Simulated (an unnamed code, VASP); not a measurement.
## Two plane-wave programs on InP

```
In P
1.0
    -0.05861    2.93050    2.93050
     2.87189    0.00000    2.87189
     2.93050    2.93050   -0.05861
In P
1 1
Cartesian
  0.0000 0.0000 0.0000
  4.3078 4.3957 4.3078
```

Change from the starting cell: strain -0.0400 x Voigt [0, 0, 0, 0, 1, 0], atoms carried along.

Alike in both runs: task single point; functional LDA; k mesh 4 × 4 × 4; occupations gaussian, width 0.05 eV; no spin polarisation.

|  | VASP | unnamed code |
| --- | --- | --- |
| version | VASP 6.6.1 | unnamed code |
| potentials or method | VASP PAW LDA potentials, release 64 (In_d, P), cutoff 500 eV | scalar-relativistic, plane waves, PAW |
| valence electrons in the cell | 18 | 18 |

|  | VASP | unnamed code | unnamed code less VASP |
| --- | --- | --- | --- |
| gap on the k mesh at the Fermi level (eV) | 0.41 | 0.39 | -0.026 |
| least direct gap on the mesh (eV) | 0.41 | 0.39 | -0.026 |
| pressure (GPa) | -0.8 | -0.9 | -0.02 |
| traceless stress, the component that is largest in VASP (GPa) | 2.68 | 2.67 | -0.009 |
| rms of the force components (eV/Å) | 0.172 | 0.172 | +0.0005 |

LDA's correlation is that of Perdew and Zunger in VASP and of Perdew and Wang (1992) in the unnamed code. Atom by atom the forces differ by 0.000 eV/Å (rms over components).

The k mesh is coarse, so the values compare programs but aren't converged.

Time and hardware:

- unnamed code: 3.6 s of wall time on 1 thread of an Intel Xeon at 2.5 GHz (Skylake/Cascade Lake), started by `dft run input.yaml --threads 1 --pin off --max-ram 2560MiB --backend cpu --events-out ev --progress --plain --runs-dir out`.

Each time is that of a single run on a shared host, so it is rough. A time includes anything else that the run computed. The unnamed code was a development build.
